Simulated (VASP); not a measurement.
A run of VASP 6.6.1:

INCAR

```
PREC = Accurate
ENCUT = 500
EDIFF = 1E-6
ISMEAR = 0
SIGMA = 0.1
LREAL = F
LASPH = T
NELM = 120
ALGO = Normal
ISIF = 2
LWAVE = F
LCHARG = F
GGA = PE
NBANDS = 42
GGA_COMPAT = F
```

KPOINTS

```
regular mesh
0
Gamma
  4 4 4
```

Contents of POSCAR:

```
SiSbSe
1.0
    6.6138705766      0.0000000000      0.0000000000
    0.0000000000      6.6138705766      0.0000000000
    0.0000000000      0.0000000000      6.6138705766
Si Sb Se
4 4 4
Direct
    0.5006990533      0.4993009467      0.9993009467
    0.9993009467      0.5006990533      0.4993009467
    0.0006990533      0.0006990533      0.0006990533
    0.4993009467      0.9993009467      0.5006990533
    0.1167358707      0.8832641293      0.3832641293
    0.3832641293      0.1167358707      0.8832641293
    0.6167358707      0.6167358707      0.6167358707
    0.8832641293      0.3832641293      0.1167358707
    0.8856554864      0.1143445136      0.6143445136
    0.6143445136      0.8856554864      0.1143445136
    0.3856554864      0.3856554864      0.3856554864
    0.1143445136      0.6143445136      0.8856554864
```

Potentials or basis: VASP PAW PBE potentials, release 64 (Si, Sb, Se).

The run is started by

```console
$ cat potpaw_PBE.64/Si/POTCAR potpaw_PBE.64/Sb/POTCAR potpaw_PBE.64/Se/POTCAR > POTCAR
$ mpirun -np 1 vasp_std > vasp.out
```

Hardware: 1 thread of Intel Xeon 8481C, on a shared host.

Problem. How long does it take, and how much memory?

Solution. Wall time 82 s on 1 thread of Intel Xeon 8481C, on a shared host, peak memory 0.39 GiB. Counts: scf iterations 13, k points 11.
